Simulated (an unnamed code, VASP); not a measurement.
Two plane-wave programs on KF

```
CELL_PARAMETERS angstrom
0.00000 2.71054 2.81218
2.80540 0.00000 2.81218
2.80540 2.71054 0.00000
ATOMIC_POSITIONS crystal
K 0.00000 0.00000 0.00000
F 0.50000 0.50000 0.50000
```

Change from the starting cell: normal strain along x +0.0350, normal strain along z +0.0375.

Alike in both runs: task single point; functional PBE; k mesh 8 × 8 × 8; occupations gaussian, width 0.05 eV; no spin polarisation.

```csv
,VASP,unnamed code
version,VASP 6.6.1,unnamed code
potentials or method,"VASP PAW PBE potentials, release 64 (K_sv, F)","scalar-relativistic, plane waves, PAW"
plane-wave cutoff (eV),520,520
valence electrons in the cell,16,16
```

The unnamed code gave:

| Quantity | Value |
| --- | --- |
| gap on the k mesh at the Fermi level (eV) | 5.59 |
| least direct gap on the mesh (eV) | 5.59 |
| pressure (GPa) | -1.7 |
| traceless stress, the component that is largest in VASP (GPa) | 0.72 |

Problem. Which values does VASP return?

Solution. gap on the k mesh at the Fermi level (eV): 5.58; least direct gap on the mesh (eV): 5.58; pressure (GPa): -1.7; traceless stress, the component that is largest in VASP (GPa): 0.76.

Run times:

|  | VASP | unnamed code |
| --- | --- | --- |
| wall time | not given | 1.7 s |
| run on | 1 core | 1 thread |
| processor | Intel Xeon 6975P-C (Granite Rapids) | Intel Xeon 6975P-C (Granite Rapids) |
| launch command | `mpirun -np 1 vasp_std > vasp.out` | `dft run input.yaml --threads 1 --pin off --max-ram 2048MiB --backend cpu --events-out ev --progress --plain --runs-dir out` |

Each run was timed once on a shared host, so it is rough. A run may also have computed things that aren't shown. The unnamed code was a development build.
